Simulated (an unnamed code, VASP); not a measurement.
## Al2InN3 in VASP and in the unnamed code

```xyz
6
Lattice="3.2215 0.0000 0.0000 -1.6108 2.7899 0.0000 0.0000 0.0000 8.0012" Properties=species:S:1:pos:R:3 pbc="T T T"
Al    0.0000    0.0000   -0.0829
Al    1.6108    0.9300    5.4390
In    0.0000    1.8599    2.6915
N     1.6108    0.9300    7.3219
N     0.0000    1.8599    4.8662
N     0.0000    0.0000    1.7677
```

Alike in both runs: task single point; functional PBE; k mesh 9 × 9 × 4; no spin polarisation.

|  | VASP | unnamed code |
| --- | --- | --- |
| version | VASP 6.6.1 | unnamed code |
| potentials or method | VASP PAW PBE potentials, release 64 (Al, In_d, N) | plane waves, PAW |
| plane-wave cutoff (eV) | 520 | 420 |
| occupations | gaussian, width 0.01 eV | fixed |
| valence electrons in the cell | 34 | 34 |

|  | VASP | unnamed code | unnamed code less VASP |
| --- | --- | --- | --- |
| gap on the k mesh at the Fermi level (eV) | 1.20 | 1.23 | +0.022 |
| pressure (GPa) | 5.3 | 5.4 | +0.06 |
| traceless stress, the component that is largest in VASP (GPa) | 0.24 | 0.25 | +0.011 |
| rms of the force components (eV/Å) | 0.051 | 0.052 | +0.0017 |

Atom by atom the forces differ by 0.009 eV/Å (rms over components).

Run times:

- unnamed code: 2.9 s of wall time on 2 threads of an Arm Neoverse V2, started by `dft run input.yaml --threads 2 --pin off --max-ram 3686MiB --backend cpu --events-out ev --progress --plain --runs-dir out`.

Each time is that of a single run on a shared host, so it is rough. A time includes anything else that the run computed. The unnamed code was a development build.
